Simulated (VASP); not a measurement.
Write the native input for VASP 6.6.1 that does the following.

```
Task                   : single point
Functional             : PBE
Potentials or basis    : VASP PAW PBE potentials, release 64 (Zr_sv, O)
Cutoff                 : 600 eV
k mesh                 : 8 × 8 × 8
Occupations            : gaussian, width 0.05 eV
Spin                   : no spin polarisation
Dipole correction      : no
Further INCAR settings : ALGO = Normal; EDIFF = 1e-06; NBANDS = 19
```

The structure of ZrO2 lies in POSCAR:

```
ZrO2
1.0
    0.0000000000      2.5350000000      2.5350000000
    2.5350000000      0.0000000000      2.5350000000
    2.5350000000      2.5350000000      0.0000000000
Zr O
1 2
Direct
   -0.0887573964     -0.0887573964      0.0887573964
    0.2500000000      0.2500000000      0.2500000000
    0.7500000000      0.7500000000      0.7500000000
```

This cell differs from its parent crystal: atom 1 (Zr) moved by (+0.000, -0.450) A along [1 1 0] and z.

The input as run:

INCAR

```
SYSTEM = ZrO2
PREC = Accurate
ENCUT = 600
EDIFF = 1E-6
ISMEAR = 0
SIGMA = 0.05
LREAL = .FALSE.
LASPH = .TRUE.
NELM = 120
ALGO = Normal
ISIF = 2
LWAVE = .FALSE.
LCHARG = .TRUE.
GGA = PE
LELF = .TRUE.
LVHAR = .TRUE.
NBANDS = 19
GGA_COMPAT = .FALSE.
```

KPOINTS

```
Automatic mesh
0
G
  8 8 8
  0 0 0
```

Potentials or basis: VASP PAW PBE potentials, release 64 (Zr_sv, O).

Launch:

```sh
$ cat potpaw_PBE.64/Zr_sv/POTCAR potpaw_PBE.64/O/POTCAR > POTCAR
$ mpirun -np 1 vasp_std > vasp.out
```

It gave:

The pressure is 29.2 GPa and the largest force is 4.637 eV/Å. The band gap on the k mesh is 2.80 eV (least direct gap 2.86 eV).

Caveat: the cell differs from its parent crystal (atom 1 (Zr) moved by (+0.000, -0.450) A along [1 1 0] and z); the stress differs along the axes, from 22 to 33 GPa; forces of over 1 eV/Å act on the atoms, so gaps and moduli don't describe the material at rest.

Wall time 58 s on 1 thread of AMD EPYC 7R43 64-Core Processor (Zen 3), on a shared host, peak memory 0.16 GiB.
